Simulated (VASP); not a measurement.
A run of VASP 6.6.1 is set up as follows.

INCAR

```
SYSTEM = CoO
ALGO = Normal ; EDIFF = 1E-6
ENCUT = 520 ; GGA = PS
ISIF = 2 ; ISMEAR = -1
ISPIN = 2 ; LASPH = .True.
LCHARG = .False. ; LMAXMIX = 4
LORBIT = 11 ; LREAL = .False.
LWAVE = .False. ; MAGMOM = 3.2 3.2 0 0
NBANDS = 27 ; NELM = 150
PREC = Accurate ; SIGMA = 0.15
```

File KPOINTS:

```
k-points
0
Gamma
  8 8 5
  0 0 0
```

File POSCAR:

```
CoO
1.0
    3.1695078146      0.0000000000      0.0000000000
   -1.5847539073      2.7448742849      0.0000000000
    0.0000000000      0.0000000000      5.3219596019
Co O
2 2
Direct
    0.0000000000      0.0000000000      0.0063221071
    0.3333333333      0.6666666667      0.5063217685
    0.0000000000      0.0000000000      0.3686801176
    0.3333333333      0.6666666667      0.8686770067
```

Potentials or basis: VASP PAW PBE potentials, release 64 (Co, O).

Command:

```sh
$ cat potpaw_PBE.64/Co/POTCAR potpaw_PBE.64/O/POTCAR > POTCAR
$ mpirun -np 1 vasp_std > vasp.out
```

(1) Estimate the net moment.

(2) Predict the pressure.

## Answers

(1) 5.62 μB per cell.

(2) -8.7 GPa.

Caveat: the cell stands under tension; the PAW data sets were made with another functional, which shifts forces and pressure a little.

A run of the PBEsol single point behind this (4 atoms in its input) took 47 s of wall time on one MPI rank of AMD EPYC 9R14 (Zen 4). The host was shared with other jobs.
